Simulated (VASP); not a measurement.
Set up this calculation in VASP 6.6.1, as the native input.

* Task: relaxation of cell and atoms
* Functional: LDA
* Potentials or basis: VASP PAW LDA potentials, release 64 (Na_pv)
* Cutoff: 500 eV
* k mesh: 7 × 7 × 8
* Occupations: gaussian, width 0.1 eV
* Spin: no spin polarisation
* Target pressure: 20 GPa
* Dipole correction: no
* Further INCAR settings: ALGO = Normal; EDIFF = 1e-07; IBRION = 2; EDIFFG = -0.01; NSW = 80; ISIF = 3

The structure of Na lies in POSCAR:

```
Na
1.0
   -1.8882910800      1.8882910800      2.6372766800
    1.8882910800     -1.8882910800      2.6372766800
    1.8882910800      1.8882910800     -2.6372766800
Na
1
Direct
    0.0000000000      0.0000000000      0.0000000000
```

These files were run (other wordings do the same):

INCAR

```
ALGO = Normal ; EDIFF = 1E-7
EDIFFG = -0.01 ; ENCUT = 500
GGA_COMPAT = F ; IBRION = 2
ISIF = 3 ; ISMEAR = 0
LASPH = T ; LCHARG = F
LREAL = F ; LWAVE = F
NELM = 120 ; NELMIN = 4
NSW = 80 ; PREC = Accurate
PSTRESS = 200.0 ; SIGMA = 0.1
```

KPOINTS

```
k-points
0
Gamma
  7 7 8
```

Potentials or basis: VASP PAW LDA potentials, release 64 (Na_pv).

Launch:

```console
$ cat potpaw_LDA.64/Na_pv/POTCAR > POTCAR
$ mpirun -np 1 vasp_std > vasp.out
```

Results of the run:

```json
{
 "Relaxed volume": "17.49 Å³/atom",
 "Relaxed cell": "a = 2.933 Å, b = 2.933 Å, c = 2.933 Å, α = 121.23°, β = 121.23°, γ = 87.88°",
 "Space group after relaxing (to 0.1 Å)": "I4/mmm (No. 139)",
 "Energy change on relaxing (the run minimises the enthalpy)": "+567.5 meV/atom",
 "Ionic steps": "17",
 "Pressure after relaxing": "20.0 GPa",
 "Band gap on the k mesh": "zero (an odd number of electrons rules out a gap without spin polarisation)"
}
```

Caveat: the cell is relaxed towards a set pressure, so the run minimises the enthalpy, not the energy; the volume moved by over 15 % at a fixed basis, so the end points are rough.

It took 2.8 min on 1 thread of Intel Xeon 8481C, on a shared host, peak memory 0.15 GiB.
